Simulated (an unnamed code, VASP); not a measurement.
Bi2Se3 in VASP and in the unnamed code

```
Bi Se
1.0
     2.09366    1.20877   10.43403
    -2.09366    1.20877   10.43403
     0.00000   -2.41755   10.43403
Bi Se
2 3
Direct
  0.40938 0.40938 0.36802
  0.59062 0.59062 0.63198
  0.00000 0.00000 0.00000
  0.21049 0.21049 0.24211
  0.78951 0.78951 0.75789
```

Change from the starting cell: mode 4 (37.4 1/cm) frozen in, largest displacement -0.100 Å.

Alike in both runs: task single point; functional PBE; k mesh 6 × 6 × 6; occupations gaussian, width 0.05 eV; no spin polarisation.

```csv
,VASP,unnamed code
version,VASP 6.6.1,unnamed code
potentials or method,"VASP PAW PBE potentials, release 64 (Bi_d, Se)","scalar-relativistic, plane waves, PAW"
plane-wave cutoff (eV),520,420
valence electrons in the cell,48,78
```

|  | VASP | unnamed code | unnamed code less VASP |
| --- | --- | --- | --- |
| gap on the k mesh at the Fermi level (eV) | 0.68 | 0.68 | +0.003 |
| least direct gap on the mesh (eV) | 0.71 | 0.71 | 0.000 |
| pressure (GPa) | 0.1 | 0.1 | -0.01 |
| traceless stress, the component that is largest in VASP (GPa) | -0.57 | -0.57 | -0.001 |
| rms of the force components (eV/Å) | 0.039 | 0.039 | -0.0003 |

Atom by atom the forces differ by 0.005 eV/Å (rms over components). The functional is the same, so the differences come from potentials, cutoffs and numerics. VASP's potentials hold 48 valence electrons a cell and the unnamed code's 78, so a difference there can come from the potentials and not from the codes.

Neither program's run includes spin-orbit coupling.

Cost of the runs:

|  | VASP | unnamed code |
| --- | --- | --- |
| wall time | not given | 12 s |
| run on | 1 core | 2 threads |
| processor | virtual AMD Turin | virtual AMD Turin (Zen 5) |
| launch command | `mpirun -np 1 vasp_std > vasp.out` | `dft run input.yaml --threads 2 --pin off --max-ram 5120MiB --backend cpu --events-out ev --progress --plain --runs-dir out` |

Each run was timed once on a shared host, so it is rough. A time includes anything else that the run computed. The unnamed code was a development build.
